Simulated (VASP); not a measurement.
The system is HgH.

```
Hg H
1.0
     3.09652    0.00000    0.00000
     0.00000    3.09652    0.00000
     0.00000    0.00000    3.82626
Hg H
1 1
Direct
  0.00000 0.00000 0.00000
  0.50000 0.50000 0.50000
```

The cell was generated, and may not be a known phase.

```yaml
Program: VASP 6.6.1
Task: relaxation of cell and atoms
Functional: PBE
Potentials_or_basis: VASP PAW PBE potentials, release 64 (Hg, H)
Cutoff: 500 eV
k_mesh: 6 × 6 × 4
Occupations: gaussian, width 0.1 eV
Spin: no spin polarisation
```

At the start: pressure -5.0 GPa; volume 18.34 Å³/atom.

How do energy, volume and symmetry change on relaxing?

Over 14 steps the energy falls by 129.4 meV/atom and the volume is 14.54 Å³/atom (-20.7 %); space group P4/mmm (No. 123, to 0.1 Å) before, Pm-3m (No. 221, to 0.1 Å).

The path:
```csv
step,energy change (eV),largest force (eV/Å),pressure (GPa),volume (Å³)
1,0.0000,0.0000,-5.01,36.69
2,-0.0809,0.0000,-3.37,33.73
3,-0.1206,0.0000,-0.90,31.06
4,-0.1232,0.0000,0.58,30.04
5,-0.1235,0.0000,0.18,30.28
6,-0.1369,0.0000,0.22,30.08
7,-0.1855,0.0000,0.47,29.41
8,-0.2334,0.0000,3.29,27.78
9,-0.2557,0.0000,1.25,28.45
10,-0.2556,0.0000,1.46,28.35
11,-0.2526,0.0000,-0.94,29.76
12,-0.2578,0.0000,0.48,28.85
13,-0.2582,0.0000,-0.35,29.27
14,-0.2588,0.0000,0.01,29.08
```

Final structure:
```cif
data_structure
_symmetry_space_group_name_H-M 'P 1'
_symmetry_Int_Tables_number 1
_cell_length_a 3.0804
_cell_length_b 3.0804
_cell_length_c 3.0648
_cell_angle_alpha 90.000
_cell_angle_beta 90.000
_cell_angle_gamma 90.000
_cell_volume 29.08
loop_
_atom_site_label
_atom_site_type_symbol
_atom_site_fract_x
_atom_site_fract_y
_atom_site_fract_z
_atom_site_occupancy
Hg1 Hg 0.00000 0.00000 0.00000 1
H1 H 0.50000 0.50000 0.50000 1
```

Caveat: the k points lie up to 0.51 Å⁻¹ apart in the final cell, too coarse for converged energies and pressures of a metal; the volume moved by over 15 % at a fixed basis, so the end points are rough; an odd number of electrons without spin polarisation forces a metal; a magnetic or distorted state may lie lower.

Time and hardware: the PBE cell relaxation behind this (2 atoms in its input) took 1.7 min on one MPI rank of Intel Xeon 8481C. The command was `mpirun -np 1 vasp_std > vasp.out`. The host was shared with other jobs, which can slow a run.
